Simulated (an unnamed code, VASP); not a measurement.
**As: VASP beside the unnamed code**

```xyz
2
Lattice="3.5129 0.0000 0.0000 -1.7564 3.0423 0.0000 0.0000 0.0000 26.6000" Properties=species:S:1:pos:R:3 pbc="T T T"
As    0.0000    2.0282    7.0091
As    1.7564    1.0141    8.3909
```

Alike in both runs: functional LDA; k mesh 12 × 12 × 1; occupations gaussian, width 0.03 eV; no spin polarisation.

The unnamed code relaxed the structure, and its values are those at the end. VASP's run is a single point on that final structure, the one shown.

|  | VASP | unnamed code |
| --- | --- | --- |
| version | VASP 6.6.1 | unnamed code |
| potentials or method | VASP PAW LDA potentials, release 64 (As), cutoff 400 eV | scalar-relativistic, plane waves, PAW |
| valence electrons in the cell | 10 | 30 |

The unnamed code gave:

| Quantity | Value |
| --- | --- |
| gap on the k mesh at the Fermi level (eV) | 1.42 |
| least direct gap on the mesh (eV) | 2.11 |
| rms of the force components (eV/Å) | 0.000 |

**Question.** What did VASP give for the same quantities?

**Answer.** gap on the k mesh at the Fermi level (eV): 1.43; least direct gap on the mesh (eV): 2.11; rms of the force components (eV/Å): 0.076.

LDA's correlation is that of Perdew and Zunger in VASP and of Perdew and Wang (1992) in the unnamed code. VASP's potentials hold 10 valence electrons a cell and the unnamed code's 30, so a difference there can come from the potentials and not from the codes. The unnamed code's warnings: slab cell height set, structure snapped to symmetry.

Time and hardware:

|  | VASP | unnamed code |
| --- | --- | --- |
| wall time | not given | 24 s |
| run on | 1 core | 2 threads |
| processor | Intel Xeon Platinum 8559C (Emerald Rapids) | Arm Neoverse V1 |
| launch command | `mpirun -np 1 vasp_std > vasp.out` | `dft run input.yaml --threads 2 --pin off --max-ram 5120MiB --backend cpu --events-out ev --progress --plain --runs-dir out` |

Each time is that of a single run on a shared host, so it is rough. The unnamed code's time covers its whole relaxation, of 5 steps. The unnamed code was a development build. These times show the scale of the cost.
